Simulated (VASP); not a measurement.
Set up this calculation in VASP 6.6.1, as the native input.

```yaml
Task: single point
Functional: PBE
Potentials_or_basis: VASP PAW PBE potentials, release 64 (Re, Au)
Cutoff: 520 eV
k_mesh: 6 × 6 × 2
Occupations: gaussian, width 0.1 eV
Spin: no spin polarisation
Dipole_correction: no
Further_INCAR_settings: ALGO = Normal; EDIFF = 1e-07; NBANDS = 34
```

The structure of Re2Au lies in POSCAR:

```
Re2Au
1.0
    2.8170721221      0.0000000000      0.0000000000
   -1.4085360610      2.4396560220      0.0000000000
    0.0000000000      0.0000000000     13.8142298859
Re Au
4 2
Direct
    0.3333333333      0.6666666667      0.5741161603
    0.6666666667      0.3333333333      0.0741161603
    0.3333333333      0.6666666667      0.9258838397
    0.6666666667      0.3333333333      0.4258838397
    0.3333333333      0.6666666667      0.2500000000
    0.6666666667      0.3333333333      0.7500000000
```

One way to write it, as run:

INCAR

```
  PREC = Accurate
  ENCUT = 520
  EDIFF = 1E-7
  ISMEAR = 0
  SIGMA = 0.1
  LREAL = F
  LASPH = T
  NELM = 80
  ALGO = Normal
  ISIF = 2
  LWAVE = F
  LCHARG = T
  GGA = PE
  LELF = T
  LVHAR = T
  NBANDS = 34
```

KPOINTS

```
regular mesh
0
Gamma
  6 6 2
```

Potentials or basis: VASP PAW PBE potentials, release 64 (Re, Au).

The run is started by

```bash
$ cat potpaw_PBE.64/Re/POTCAR potpaw_PBE.64/Au/POTCAR > POTCAR
$ mpirun -np 1 vasp_std > vasp.out
```

It gave:

The pressure is -0.6 GPa and the largest force is 0.096 eV/Å. The band gap on the k mesh is zero (bands 25 and 26 overlap by 3.10 eV).

Caveat: the k points lie up to 0.43 Å⁻¹ apart, too coarse for converged energies and pressures of a metal; spin-orbit coupling is left out, which moves the levels of the heavy elements.

Wall time 2.9 min on 1 thread of Oxide Virtual Turin-like Processor (shared host), peak memory 0.21 GiB.
